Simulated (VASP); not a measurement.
# ZnSe (F-43m) in VASP: single point with LDA

Aim: the single point of ZnSe with LDA.

Everything below comes from runs of VASP 6.6.1. Logs are shortened: lines on timing, memory, paths and dates and some standing lists are left out, and cuts for length are marked.

## 1. The cell of the first run

It takes space group F-43m (No. 216, cubic). The conventional cell has a = 5.665 Å, b = 5.665 Å, c = 5.665 Å, α = 90.00°, β = 90.00°, γ = 90.00°. Within 3.2 Å of Zn (site symmetry -43m) lie 4 Se at 2.45 Å. Within 3.2 Å of Se (site symmetry -43m) lie 4 Zn at 2.45 Å.

## 2. Single point, LDA

The input, INCAR:

```
SYSTEM = ZnSe
PREC = Accurate
ENCUT = 500
EDIFF = 1E-6
ISMEAR = 0
SIGMA = 0.01
LREAL = .FALSE.
LASPH = .TRUE.
NELM = 120
ALGO = Normal
ISIF = 2
LWAVE = .FALSE.
LCHARG = .FALSE.
NBANDS = 16
GGA_COMPAT = .FALSE.
```

The input, KPOINTS:

```
regular mesh
0
G
  7 7 7
  0 0 0
```

The input, POSCAR:

```
ZnSe
1.0
    0.0000000000      2.8324430000      2.8324430000
    2.8324430000      0.0000000000      2.8324430000
    2.8324430000      2.8324430000      0.0000000000
Zn Se
1 1
Direct
    0.0000000000      0.0000000000      0.0000000000
    0.7500000000      0.7500000000      0.7500000000
```

Potentials or basis: VASP PAW LDA potentials, release 64 (Zn, Se).

Run with:

```console
cat potpaw_LDA.64/Zn/POTCAR potpaw_LDA.64/Se/POTCAR > POTCAR
mpirun -np 1 vasp_std > vasp.out
```

OUTCAR:

```text
SYSTEM = ZnSe
   PREC = Accurate
   ENCUT = 500
   EDIFF = 1E-6
   ISMEAR = 0
   LREAL = .FALSE.
   LASPH = .TRUE.
   NELM = 120
   ISIF = 2

 ion  position               nearest neighbor table
   1  0.000  0.000  0.000-   2 2.45   2 2.45   2 2.45   2 2.45
   2  0.750  0.750  0.750-   1 2.45   1 2.45   1 2.45   1 2.45

  LATTYP: Found a face centered cubic cell.
 ALAT       =     5.6648860000

  Lattice vectors:

 A1 = (   0.0000000000,   2.8324430000,   2.8324430000)
 A2 = (   2.8324430000,   0.0000000000,   2.8324430000)
 A3 = (   2.8324430000,   2.8324430000,   0.0000000000)

Analysis of symmetry for initial positions (statically):
=====================================================================
 Subroutine PRICEL returns:
 Original cell was already a primitive cell.

 Routine SETGRP: Setting up the symmetry group for a
 face centered cubic supercell.

 Subroutine GETGRP returns: Found 24 space group operations
 (whereof 24 operations were pure point group operations)
 out of a pool of 48 trial point group operations.

The static configuration has the point symmetry T_d .

Analysis of symmetry for dynamics (positions and initial velocities):
=====================================================================
 Subroutine PRICEL returns:
 Original cell was already a primitive cell.

 Routine SETGRP: Setting up the symmetry group for a
 face centered cubic supercell.

 Subroutine GETGRP returns: Found 24 space group operations
 (whereof 24 operations were pure point group operations)
 out of a pool of 48 trial point group operations.

The dynamic configuration has the point symmetry T_d .

 Subroutine INISYM returns: Found 24 space group operations
 (whereof 24 operations are pure point group operations),
 and found     1 'primitive' translations

----------------------------------------------------------------------------------------

                                     Primitive cell

  volume of cell :      45.4479

  direct lattice vectors                    reciprocal lattice vectors
     0.000000000  2.832443000  2.832443000    -0.176526059  0.176526059  0.176526059
     2.832443000  0.000000000  2.832443000     0.176526059 -0.176526059  0.176526059
     2.832443000  2.832443000  0.000000000     0.176526059  0.176526059 -0.176526059

  length of vectors
     4.005679305  4.005679305  4.005679305     0.305752103  0.305752103  0.305752103

  position of ions in fractional coordinates (direct lattice)
     0.000000000  0.000000000  0.000000000
     0.750000000  0.750000000  0.750000000

  ion indices of the primitive-cell ions
   primitive index   ion index
                 1           1
                 2           2

----------------------------------------------------------------------------------------

 KPOINTS: regular mesh

Automatic generation of k-mesh.
 Grid dimensions read from file:
 generate k-points for:    7    7    7

 Generating k-lattice:

  Cartesian coordinates                     Fractional coordinates (reciprocal lattice)
    -0.025218008  0.025218008  0.025218008     0.142857143  0.000000000  0.000000000
     0.025218008 -0.025218008  0.025218008     0.000000000  0.142857143  0.000000000
     0.025218008  0.025218008 -0.025218008     0.000000000  0.000000000  0.142857143

  Length of vectors
     0.043678872  0.043678872  0.043678872

  Shift w.r.t. Gamma in fractional coordinates (k-lattice)
     0.000000000  0.000000000  0.000000000

 Subroutine IBZKPT returns following result:
 ===========================================

 Found     20 irreducible k-points:

 Following reciprocal coordinates:
            Coordinates               Weight
  0.000000  0.000000  0.000000      1.000000
  0.142857  0.000000  0.000000      8.000000
  0.285714  0.000000  0.000000      8.000000
  0.428571  0.000000  0.000000      8.000000
  0.142857  0.142857  0.000000      6.000000
  0.285714  0.142857  0.000000     24.000000
[... 12 lines left out ...]
 -0.428571  0.428571  0.142857     24.000000
 -0.285714  0.428571  0.142857     24.000000
   k-points           NKPTS =     20   k-points in BZ     NKDIM =     20   number of bands    NBANDS=     16
   number of dos      NEDOS =    301   number of ions     NIONS =      2
   total plane-waves  NPLWV =  27000
   dimension x,y,z NGX =    30 NGY =   30 NGZ =   30
   dimension x,y,z NGXF=    60 NGYF=   60 NGZF=   60
   ions per type =               1   1
   NGX,Y,Z   is equivalent  to a cutoff of  12.45, 12.45, 12.45 a.u.
   NGXF,Y,Z  is equivalent  to a cutoff of  24.90, 24.90, 24.90 a.u.
 SYSTEM =  ZnSe
   PREC   = accura    normal or accurate (medium, high low for compatibility)
   ISTART =      0    job   : 0-new  1-cont  2-samecut
   ICHARG =      2    charge: 1-file 2-atom 10-const
   ISPIN  =      1    spin polarized calculation?
   LNONCOLLINEAR =      F non collinear calculations
   LSORBIT =      F    spin-orbit coupling
   LASPH  =      T    aspherical Exc in radial PAW
   ENCUT  =  500.0 eV  36.75 Ry    6.06 a.u.   7.30  7.30  7.30*2*pi/ulx,y,z
   NELM   =    120;   NELMIN=  2; NELMDL= -5     # of ELM steps
   EDIFF  = 0.1E-05   stopping-criterion for ELM
   LREAL  =      F    real-space projection
   EDIFFG = 0.1E-04   stopping-criterion for IOM
   NSW    =      0    number of steps for IOM
   IBRION =     -1    ionic relax: 0-MD 1-quasi-New 2-CG
   NFREE  =      0    steps in history (QN), initial steepest desc. (CG)
   ISIF   =      2    stress and relaxation
   ISYM   =      2    0-nonsym 1-usesym 2-fastsym
   POTIM  = 0.5000    time-step for ionic-motion
   TEBEG  =    0.0;   TEEND  =   0.0 temperature during run
   PSTRESS=    0.0 pullay stress
   NELECT =      18.0000    total number of electrons
   NUPDOWN=      -1.0000    fix difference up-down
   EMIN   =  10.00;   EMAX   =-10.00  energy-range for DOS
   EFERMI =   0.00;   METHOD = LEGACY
   ISMEAR =     0;   SIGMA  =   0.01  broadening in eV -4-tet -1-fermi 0-gaus
   EFERMI_NEDOS =   21; number of points for ismear=-14 and -15
   IALGO  =     38    algorithm
   IMIX   =      4    mixing-type and parameters
     AMIX     =   0.40;   BMIX     =  1.00
     AMIX_MAG =   1.60;   BMIX_MAG =  1.00
  volume/ion in A,a.u.               =      22.72       153.35
  Fermi-wavevector in a.u.,A,eV,Ry     =   1.202249  2.271922 19.665903  1.445403
  Thomas-Fermi vector in A             =   2.338036
   LORBIT       =      0    0 simple, 1 ext, 2 COOP (PROOUT), +10 PAW based schemes
   GGA     = CA    functional components
   LHFCALC =     F    Hartree Fock is set to
   AEXX    =    0.0000 exact exchange contribution
   IVDW    =     0    specifies the selected vdW correction
   LEPSILON=     F    determine dielectric tensor
   LRPA    =     F    only Hartree local field effects (RPA)
 non-spin polarized calculation
 Gauss-broadening in eV      SIGMA  =   0.01
  energy-cutoff  :      500.00
  volume of cell :       45.45
 maximum number of plane-waves:      1173
 NGX is ok and might be reduce to    30

 number of electron      18.0000010 magnetization

 Free energy of the ion-electron system (eV)
  ---------------------------------------------------
  ext. energy  EPLUGINS =         0.00000000
  ---------------------------------------------------
  free energy    TOTEN  =        -7.35007143 eV

  energy without entropy =       -7.35007143  energy(sigma->0) =       -7.35007143

 E-fermi :   1.5867     XC(G=0):  -9.7050

 val. band max:        1.5212817806   @ k =   0.0000   0.0000   0.0000
 cond. band min:       2.5948782061   @ k =   0.0000   0.0000   0.0000
 fundamental gap:      1.0735964254
 Fermi energy:         1.5867431761

 k-point     1 :       0.0000    0.0000    0.0000
  band No.  band energies     occupation
      1     -11.7775      2.00000
      2      -5.1618      2.00000
      3      -5.1618      2.00000
      4      -5.1618      2.00000
      5      -4.8014      2.00000
      6      -4.8014      2.00000
[... 8 lines left out ...]
     15      12.9984      0.00000
     16      12.9984      0.00000

 k-point     2 :       0.1429    0.0000    0.0000
  band No.  band energies     occupation
      1     -11.6462      2.00000
      2      -5.1514      2.00000
      3      -5.1419      2.00000
      4      -5.1419      2.00000
      5      -4.8031      2.00000
      6      -4.8031      2.00000
[... 8 lines left out ...]
     15      12.0448      0.00000
     16      12.1991      0.00000

 k-point     3 :       0.2857    0.0000    0.0000
  band No.  band energies     occupation
      1     -11.3227      2.00000
      2      -5.1025      2.00000
      3      -5.1025      2.00000
      4      -5.0615      2.00000
      5      -4.7993      2.00000
      6      -4.7993      2.00000
[... 8 lines left out ...]
     15      12.0902      0.00000
     16      12.0902      0.00000

 k-point     4 :       0.4286    0.0000    0.0000
  band No.  band energies     occupation
      1     -11.0272      2.00000
      2      -5.0789      2.00000
      3      -5.0789      2.00000
      4      -4.7862      2.00000
      5      -4.7862      2.00000
      6      -4.7663      2.00000
[... 8 lines left out ...]
     15      13.7839      0.00000
     16      13.7839      0.00000
[... 248 lines left out ...]
 k-point    18 :      -0.4286    0.2857    0.1429
  band No.  band energies     occupation
      1     -10.8524      2.00000
      2      -5.0570      2.00000
      3      -5.0191      2.00000
      4      -4.8610      2.00000
      5      -4.7911      2.00000
      6      -4.6410      2.00000
[... 8 lines left out ...]
     15      13.8610      0.00000
     16      15.3570      0.00000

 k-point    19 :      -0.4286    0.4286    0.1429
  band No.  band energies     occupation
      1     -10.7572      2.00000
      2      -5.0754      2.00000
      3      -4.9653      2.00000
      4      -4.8982      2.00000
      5      -4.7758      2.00000
      6      -4.6057      2.00000
[... 8 lines left out ...]
     15      14.7772      0.00000
     16      15.9774      0.00000

 k-point    20 :      -0.2857    0.4286    0.1429
  band No.  band energies     occupation
      1     -10.7281      2.00000
      2      -5.0520      2.00000
      3      -4.9714      2.00000
      4      -4.8451      2.00000
      5      -4.8088      2.00000
      6      -4.5190      2.00000
[... 8 lines left out ...]
     15      14.0891      0.00000
     16      16.2651      0.00000

------------------------ aborting loop because EDIFF is reached ----------------------------------------

  FORCE on cell =-STRESS in cart. coord.  units (eV):
  Direction    XX          YY          ZZ          XY          YZ          ZX
  --------------------------------------------------------------------------------------
  -------------------------------------------------------------------------------------
  Total       -0.8538870     -0.8538870     -0.8538870      0.0000000     -0.0000000     -0.0000000
  in kB      -30.1021447    -30.1021447    -30.1021447      0.0000000     -0.0000000     -0.0000000
  external PRESSURE =     -30.1021447 kB  Pullay stress =       0.0000000 kB

 VOLUME and BASIS-vectors are now :
 -----------------------------------------------------------------------------
  energy-cutoff  :      500.00
  volume of cell :       45.45
      direct lattice vectors                 reciprocal lattice vectors
     0.000000000  2.832443000  2.832443000    -0.176526059  0.176526059  0.176526059
     2.832443000  0.000000000  2.832443000     0.176526059 -0.176526059  0.176526059
     2.832443000  2.832443000  0.000000000     0.176526059  0.176526059 -0.176526059

 POSITION                                       TOTAL-FORCE (eV/Angst)
 -----------------------------------------------------------------------------------
      0.00000      0.00000      0.00000         0.000000      0.000000      0.000000
      4.24866      4.24866      4.24866        -0.000000     -0.000000     -0.000000
 -----------------------------------------------------------------------------------
    total drift:                                0.000001      0.000001      0.000001

  FREE ENERGIE OF THE ION-ELECTRON SYSTEM (eV)
  ---------------------------------------------------
  free  energy   TOTEN  =        -7.3500714276 eV

  energy  without entropy=       -7.3500714276  energy(sigma->0) =       -7.35007143
```

Wall time 22 s (1 thread of Intel Xeon (Emerald Rapids), shared host); peak memory 0.15 GiB.

Results:

```yaml
Free_energy: -7.3501 eV
Pressure: -3.0 GPa
Band_gap_on_the_k_mesh: 1.07 eV
```

Levels at points of the mesh, in eV from the valence-band top:
| k point | band 5 | band 6 | band 7 | band 8 | band 9 | band 10 | band 11 | band 12 | band 13 | band 14 |
| --- | --- | --- | --- | --- | --- | --- | --- | --- | --- | --- |
| (0.00, 0.00, 0.00) | -6.32 | -6.32 | 0.00 | 0.00 | 0.00 | 1.07 | 5.70 | 5.70 | 5.70 | 9.65 |

Caveat: the cell stands under tension.
